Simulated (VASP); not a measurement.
Wanted: the native input for a VASP 6.6.1 run.

- Task: single point
- Functional: PBE
- Potentials or basis: VASP PAW PBE potentials, release 64 (Bi_d, Te)
- Cutoff: 520 eV
- k mesh: 6 × 6 × 2
- Occupations: gaussian, width 0.1 eV
- Spin: no spin polarisation
- Dipole correction: no
- Further INCAR settings: ALGO = Normal; EDIFF = 1e-06; NBANDS = 40

The structure of BiTe lies in POSCAR:

```
BiTe
1.0
    4.8514548540      0.0000000001      0.0000000000
   -2.4257274271      4.2014831488      0.0000000000
    0.0000000000      0.0000000000      9.8715677256
Bi Te
3 3
Direct
    0.6666916441      0.0000000000      0.6666666667
    0.0000000000      0.6666916441      0.3333333333
    0.3333083559      0.3333083559      0.0000000000
    0.6668936107      0.0000000000      0.1666666667
    0.0000000000      0.6668936107      0.8333333333
    0.3331063893      0.3331063893      0.5000000000
```

These files were run (other wordings do the same):

INCAR

```
PREC = Accurate
ENCUT = 520
EDIFF = 1E-6
ISMEAR = 0
SIGMA = 0.1
LREAL = F
LASPH = T
NELM = 100
ALGO = Normal
ISIF = 2
LWAVE = F
LCHARG = F
GGA = PE
NBANDS = 40
```

KPOINTS

```
regular mesh
0
Gamma
  6 6 2
```

Potentials or basis: VASP PAW PBE potentials, release 64 (Bi_d, Te).

Command:

```sh
$ cat potpaw_PBE.64/Bi_d/POTCAR potpaw_PBE.64/Te/POTCAR > POTCAR
$ mpirun -np 1 vasp_std > vasp.out
```

Results of the run:

| Item | Value |
| --- | --- |
| Pressure | -0.1 GPa |
| Largest force | 0.003 eV/Å |
| Band gap on the k mesh | zero (an odd number of electrons rules out a gap without spin polarisation) |

Caveat: spin-orbit coupling is left out, which moves the levels of the heavy elements; an odd number of electrons without spin polarisation forces a metal; a magnetic or distorted state may lie lower.

Wall time 88 s on 1 thread of Intel(R) Xeon(R) Platinum 8488C (Sapphire Rapids) (shared host), peak memory 0.35 GiB.
